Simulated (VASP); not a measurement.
# BN (P6_3/mmc) in VASP: notebook

The runs below take BN through single point, with PBE.

Program: VASP 6.6.1. These are calculated values, not measurements. Logs are shortened: lines on timing, memory, paths and dates and some standing lists are left out, and cuts for length are marked.

### 1 The cell of the first run

Symmetry: P6_3/mmc, No. 194, hexagonal system. The conventional cell has a = 2.498 Å, b = 2.498 Å, c = 6.636 Å, α = 90.00°, β = 90.00°, γ = 120.00°. B (site symmetry -6m2) has 3 N at 1.44 Å within 1.9 Å. N (site symmetry -6m2) has 3 B at 1.44 Å within 1.9 Å.

### 2 Single point, PBE

File INCAR:

```
SYSTEM = BN
PREC = Accurate ; ENCUT = 600
EDIFF = 1E-6 ; ISMEAR = 0
SIGMA = 0.1 ; LREAL = .FALSE.
LASPH = .TRUE. ; NELM = 120
ALGO = Normal ; ISIF = 2
LWAVE = .FALSE. ; LCHARG = .FALSE.
GGA = PE ; NBANDS = 16
GGA_COMPAT = .FALSE.
```

File KPOINTS:

```
regular mesh
0
G
  9 9 4
  0 0 0
```

File POSCAR:

```
BN
1.0
    2.4982400000      0.0000000000      0.0000000000
   -1.2491200000      2.1635393048      0.0000000000
    0.0000000000      0.0000000000      6.6357000000
B N
2 2
Direct
    0.3333333333      0.6666666667      0.2500000000
    0.6666666667      0.3333333333      0.7500000000
    0.3333333333      0.6666666667      0.7500000000
    0.6666666667      0.3333333333      0.2500000000
```

Potentials or basis: VASP PAW PBE potentials, release 64 (B, N).

The run is started by

```console
> cat potpaw_PBE.64/B/POTCAR potpaw_PBE.64/N/POTCAR > POTCAR
> mpirun -np 1 vasp_std > vasp.out
```

OUTCAR:

```text
SYSTEM = BN
   PREC = Accurate
   ENCUT = 600
   EDIFF = 1E-6
   ISMEAR = 0
   LREAL = .FALSE.
   LASPH = .TRUE.
   NELM = 120
   ISIF = 2
   GGA = PE

 ion  position               nearest neighbor table
   1  0.333  0.667  0.250-   4 1.44   4 1.44   4 1.44
   2  0.667  0.333  0.750-   3 1.44   3 1.44   3 1.44
   3  0.333  0.667  0.750-   2 1.44   2 1.44   2 1.44
   4  0.667  0.333  0.250-   1 1.44   1 1.44   1 1.44

  LATTYP: Found a hexagonal cell.
 ALAT       =     2.4982400000
 C/A-ratio  =     2.6561499296

  Lattice vectors:

 A1 = (   2.4982400000,   0.0000000000,   0.0000000000)
 A2 = (  -1.2491200000,   2.1635393048,   0.0000000000)
 A3 = (   0.0000000000,   0.0000000000,   6.6357000000)

Analysis of symmetry for initial positions (statically):
=====================================================================
 Subroutine PRICEL returns:
 Original cell was already a primitive cell.

 Routine SETGRP: Setting up the symmetry group for a
 hexagonal supercell.

 Subroutine GETGRP returns: Found 24 space group operations
 (whereof 12 operations were pure point group operations)
 out of a pool of 24 trial point group operations.

The static configuration has the point symmetry D_3d.
 The point group associated with its full space group is D_6h.

Analysis of symmetry for dynamics (positions and initial velocities):
=====================================================================
 Subroutine PRICEL returns:
 Original cell was already a primitive cell.

 Routine SETGRP: Setting up the symmetry group for a
 hexagonal supercell.

 Subroutine GETGRP returns: Found 24 space group operations
 (whereof 12 operations were pure point group operations)
 out of a pool of 24 trial point group operations.

The dynamic configuration has the point symmetry D_3d.
 The point group associated with its full space group is D_6h.

 Subroutine INISYM returns: Found 24 space group operations
 (whereof 12 operations are pure point group operations),
 and found     1 'primitive' translations

----------------------------------------------------------------------------------------

                                     Primitive cell

  volume of cell :      35.8662

  direct lattice vectors                    reciprocal lattice vectors
     2.498240000  0.000000000  0.000000000     0.400281798  0.231102804  0.000000000
    -1.249120000  2.163539305  0.000000000     0.000000000  0.462205608  0.000000000
     0.000000000  0.000000000  6.635700000     0.000000000  0.000000000  0.150700002

  length of vectors
     2.498240000  2.498240000  6.635700000     0.462205608  0.462205608  0.150700002

  position of ions in fractional coordinates (direct lattice)
     0.333333333  0.666666667  0.250000000
     0.666666667  0.333333333  0.750000000
     0.333333333  0.666666667  0.750000000
     0.666666667  0.333333333  0.250000000

  ion indices of the primitive-cell ions
   primitive index   ion index
                 1           1
                 2           2
                 3           3
                 4           4

----------------------------------------------------------------------------------------

 KPOINTS: regular mesh

Automatic generation of k-mesh.
 Grid dimensions read from file:
 generate k-points for:    9    9    4

 Generating k-lattice:

  Cartesian coordinates                     Fractional coordinates (reciprocal lattice)
     0.044475755  0.025678089  0.000000000     0.111111111 -0.000000000  0.000000000
     0.000000000  0.051356179  0.000000000     0.000000000  0.111111111  0.000000000
     0.000000000  0.000000000  0.037675000     0.000000000  0.000000000  0.250000000

  Length of vectors
     0.051356179  0.051356179  0.037675000

  Shift w.r.t. Gamma in fractional coordinates (k-lattice)
     0.000000000  0.000000000  0.000000000

 Subroutine IBZKPT returns following result:
 ===========================================

 Found     36 irreducible k-points:

 Following reciprocal coordinates:
            Coordinates               Weight
  0.000000  0.000000  0.000000      1.000000
  0.111111  0.000000  0.000000      6.000000
  0.222222  0.000000  0.000000      6.000000
  0.333333  0.000000  0.000000      6.000000
  0.444444  0.000000  0.000000      6.000000
  0.111111  0.111111  0.000000      6.000000
[... 16 lines left out ...]
  0.333333  0.222222  0.250000     24.000000
  0.333333  0.333333  0.250000      4.000000
 [... further k-points ...]
   k-points           NKPTS =     36   k-points in BZ     NKDIM =     36   number of bands    NBANDS=     16
   number of dos      NEDOS =    301   number of ions     NIONS =      4
   total plane-waves  NPLWV =  21600
   dimension x,y,z NGX =    20 NGY =   20 NGZ =   54
   dimension x,y,z NGXF=    40 NGYF=   40 NGZF=  108
   ions per type =               2   2
   NGX,Y,Z   is equivalent  to a cutoff of  13.31, 13.31, 13.53 a.u.
   NGXF,Y,Z  is equivalent  to a cutoff of  26.62, 26.62, 27.06 a.u.
 SYSTEM =  BN
   PREC   = accura    normal or accurate (medium, high low for compatibility)
   ISTART =      0    job   : 0-new  1-cont  2-samecut
   ICHARG =      2    charge: 1-file 2-atom 10-const
   ISPIN  =      1    spin polarized calculation?
   LNONCOLLINEAR =      F non collinear calculations
   LSORBIT =      F    spin-orbit coupling
   LASPH  =      T    aspherical Exc in radial PAW
   ENCUT  =  600.0 eV  44.10 Ry    6.64 a.u.   4.99  4.99 13.25*2*pi/ulx,y,z
   NELM   =    120;   NELMIN=  2; NELMDL= -5     # of ELM steps
   EDIFF  = 0.1E-05   stopping-criterion for ELM
   LREAL  =      F    real-space projection
   EDIFFG = 0.1E-04   stopping-criterion for IOM
   NSW    =      0    number of steps for IOM
   IBRION =     -1    ionic relax: 0-MD 1-quasi-New 2-CG
   NFREE  =      0    steps in history (QN), initial steepest desc. (CG)
   ISIF   =      2    stress and relaxation
   ISYM   =      2    0-nonsym 1-usesym 2-fastsym
   POTIM  = 0.5000    time-step for ionic-motion
   TEBEG  =    0.0;   TEEND  =   0.0 temperature during run
   PSTRESS=    0.0 pullay stress
   NELECT =      16.0000    total number of electrons
   NUPDOWN=      -1.0000    fix difference up-down
   EMIN   =  10.00;   EMAX   =-10.00  energy-range for DOS
   EFERMI =   0.00;   METHOD = LEGACY
   ISMEAR =     0;   SIGMA  =   0.10  broadening in eV -4-tet -1-fermi 0-gaus
   EFERMI_NEDOS =   21; number of points for ismear=-14 and -15
   IALGO  =     38    algorithm
   IMIX   =      4    mixing-type and parameters
     AMIX     =   0.40;   BMIX     =  1.00
     AMIX_MAG =   1.60;   BMIX_MAG =  1.00
  volume/ion in A,a.u.               =       8.97        60.51
  Fermi-wavevector in a.u.,A,eV,Ry     =   1.250891  2.363842 21.289433  1.564729
  Thomas-Fermi vector in A             =   2.384864
   LORBIT       =      0    0 simple, 1 ext, 2 COOP (PROOUT), +10 PAW based schemes
   GGA     = PE    functional components
   LHFCALC =     F    Hartree Fock is set to
   AEXX    =    0.0000 exact exchange contribution
   IVDW    =     0    specifies the selected vdW correction
   LEPSILON=     F    determine dielectric tensor
   LRPA    =     F    only Hartree local field effects (RPA)
 non-spin polarized calculation
 Gauss-broadening in eV      SIGMA  =   0.10
  energy-cutoff  :      600.00
  volume of cell :       35.87
 maximum number of plane-waves:      1224
 NGX is ok and might be reduce to    20

 number of electron      15.9999998 magnetization

 Free energy of the ion-electron system (eV)
  ---------------------------------------------------
  ext. energy  EPLUGINS =         0.00000000
  ---------------------------------------------------
  free energy    TOTEN  =       -35.15342517 eV

  energy without entropy =      -35.15342517  energy(sigma->0) =      -35.15342517

 E-fermi :   2.7242     XC(G=0): -10.0889

 val. band max:        2.3077617932   @ k =   0.3333   0.3333   0.5000
 cond. band min:       6.7140173341   @ k =   0.4444   0.1111   0.0000
 fundamental gap:      4.4062555409
 Fermi energy:         2.7242310706

 k-point     1 :       0.0000    0.0000    0.0000
  band No.  band energies     occupation
      1     -15.5323      2.00000
      2     -15.2373      2.00000
      3      -3.9427      2.00000
      4      -1.8145      2.00000
      5       0.9858      2.00000
      6       0.9858      2.00000
[... 8 lines left out ...]
     15      14.6584      0.00000
     16      15.4187      0.00000

 k-point     2 :       0.1111    0.0000    0.0000
  band No.  band energies     occupation
      1     -15.2901      2.00000
      2     -15.0033      2.00000
      3      -3.6097      2.00000
      4      -1.5160      2.00000
      5       0.0240      2.00000
      6       0.0568      2.00000
[... 8 lines left out ...]
     15      15.0743      0.00000
     16      15.4628      0.00000

 k-point     3 :       0.2222    0.0000    0.0000
  band No.  band energies     occupation
      1     -14.5883      2.00000
      2     -14.3271      2.00000
      3      -2.6343      2.00000
      4      -2.1831      2.00000
      5      -2.1300      2.00000
      6      -0.6553      2.00000
[... 8 lines left out ...]
     15      17.6115      0.00000
     16      17.7245      0.00000

 k-point     4 :       0.3333    0.0000    0.0000
  band No.  band energies     occupation
      1     -13.5351      2.00000
      2     -13.3235      2.00000
      3      -4.6015      2.00000
      4      -4.5205      2.00000
      5      -1.2868      2.00000
      6      -1.2255      2.00000
[... 8 lines left out ...]
     15      18.1208      0.00000
     16      20.9791      0.00000
[... 324 lines left out ...]
 k-point    22 :       0.2222    0.2222    0.2500
  band No.  band energies     occupation
      1     -12.9393      2.00000
      2     -12.8112      2.00000
      3      -4.7533      2.00000
      4      -4.7464      2.00000
      5      -2.9570      2.00000
      6      -2.9185      2.00000
[... 8 lines left out ...]
     15      16.8684      0.00000
     16      18.2218      0.00000

 k-point    23 :       0.3333    0.2222    0.2500
  band No.  band energies     occupation
      1     -12.0554      2.00000
      2     -11.9929      2.00000
      3      -5.8808      2.00000
      4      -5.8233      2.00000
      5      -3.8234      2.00000
      6      -3.7757      2.00000
[... 8 lines left out ...]
     15      17.9370      0.00000
     16      19.2833      0.00000

 k-point    24 :       0.3333    0.3333    0.2500
  band No.  band energies     occupation
      1     -11.6879      2.00000
      2     -11.6879      2.00000
      3      -5.6799      2.00000
      4      -5.5665      2.00000
      5      -4.8472      2.00000
      6      -4.8472      2.00000
[... 8 lines left out ...]
     15      19.4864      0.00000
     16      20.2282      0.00000

 [... further k-points ...]
[... 5 lines left out ...]
  --------------------------------------------------------------------------------------
  -------------------------------------------------------------------------------------
  Total        1.3653913      1.3653913      0.6157164      0.0000000      0.0000000     -0.0000000
  in kB       60.9932866     60.9932866     27.5046189      0.0000000      0.0000000     -0.0000000
  external PRESSURE =      49.8303973 kB  Pullay stress =       0.0000000 kB

 VOLUME and BASIS-vectors are now :
 -----------------------------------------------------------------------------
  energy-cutoff  :      600.00
  volume of cell :       35.87
      direct lattice vectors                 reciprocal lattice vectors
     2.498240000  0.000000000  0.000000000     0.400281798  0.231102804  0.000000000
    -1.249120000  2.163539305  0.000000000     0.000000000  0.462205608  0.000000000
     0.000000000  0.000000000  6.635700000     0.000000000  0.000000000  0.150700002

 POSITION                                       TOTAL-FORCE (eV/Angst)
 -----------------------------------------------------------------------------------
     -0.00000      1.44236      1.65892         0.000000     -0.000000      0.000000
      1.24912      0.72118      4.97677        -0.000000      0.000000      0.000000
     -0.00000      1.44236      4.97677         0.000000     -0.000000      0.000000
      1.24912      0.72118      1.65892        -0.000000      0.000000      0.000000
 -----------------------------------------------------------------------------------
    total drift:                                0.000000     -0.000000      0.000000

  FREE ENERGIE OF THE ION-ELECTRON SYSTEM (eV)
  ---------------------------------------------------
  free  energy   TOTEN  =       -35.1534251708 eV

  energy  without entropy=      -35.1534251708  energy(sigma->0) =      -35.15342517
```

It took 12 s on 1 thread of Intel Xeon 8481C, shared host; peak memory 0.16 GiB.

What came out:

* Free energy: -35.1534 eV
* Pressure: 5.0 GPa
* Band gap on the k mesh: 4.41 eV (least direct gap 4.66 eV)

Caveat: the cell stands under pressure; this functional lacks dispersion, which binds layers or chains, so the pressure and a relaxed spacing across them are unreliable. PBE gaps usually lie below the measured ones, often by a third to a half.

(Part 1 of 2 ends here.)
